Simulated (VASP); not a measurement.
Crystal: Ta2F.

```
CELL_PARAMETERS angstrom
2.85000 0.00000 0.00000
-1.42500 2.46817 0.00000
0.00000 0.00000 12.20000
ATOMIC_POSITIONS crystal
Ta 0.00000 0.00000 0.29500
Ta 0.00000 0.00000 0.70500
Ta 0.33333 0.66667 0.09800
Ta 0.66667 0.33333 0.90200
F 0.66667 0.33333 0.41000
F 0.33333 0.66667 0.59000
```

* Program: VASP 6.6.1
* Task: relaxation of cell and atoms
* Functional: PBE
* Potentials or basis: VASP PAW PBE potentials, release 64 (Ta_sv_GW, F)
* Cutoff: 700 eV
* k mesh: 6 × 6 × 2
* Occupations: gaussian, width 0.2 eV
* Spin: no spin polarisation

At the start: pressure 22.5 GPa; volume 14.30 Å³/atom.

How do energy, volume and symmetry change on relaxing?

Over 15 steps the energy falls by 105.4 meV/atom and the volume is 15.99 Å³/atom (+11.8 %); space group P-3m1 (No. 164, to 0.1 Å) before and after.

The path:
```
step  energy change (eV)  largest force (eV/Å)  pressure (GPa)  volume (Å³)
   1              0.0000                0.8775           22.50        85.82
   2              1.0289                2.0445          -22.88       113.24
   3             -0.5879                0.5946           -0.81        95.15
   4             -0.5897                0.5388            0.08        94.69
   5             -0.5896                0.5161            0.44        94.50
   6             -0.6086                0.1841            0.24        95.02
   7             -0.6086                0.1852            0.22        95.02
   8             -0.6143                0.1220           -0.26        95.39
   9             -0.6160                0.1452           -0.72        95.75
  10             -0.6198                0.1769           -0.15        95.54
  11             -0.6223                0.2310            0.82        95.18
  12             -0.6258                0.1938            0.66        95.33
  13             -0.6308                0.0919            0.22        95.75
  14             -0.6308                0.0865            0.21        95.78
  15             -0.6322                0.0725           -0.02        95.93
```

Final structure:
```
Ta F
1.0
     2.90923    0.00000    0.00000
    -1.45461    2.51947    0.00000
     0.00000    0.00000   13.08807
Ta F
4 2
Direct
  0.00000 0.00000 0.29373
  0.00000 0.00000 0.70627
  0.33333 0.66667 0.09925
  0.66667 0.33333 0.90075
  0.66667 0.33333 0.40504
  0.33333 0.66667 0.59496
```

Caveat: the k points lie up to 0.42 Å⁻¹ apart in the final cell; the relaxation stopped at a loose force limit of 0.08 eV/Å, so its end isn't a converged minimum.

Run time: the PBE cell relaxation behind this (6 atoms in its input) needed 33 min of wall time on one MPI rank of AMD EPYC 7R43 (Zen 3). Command: `mpirun -np 1 vasp_std > vasp.out`. The host was shared, so the time is rough.
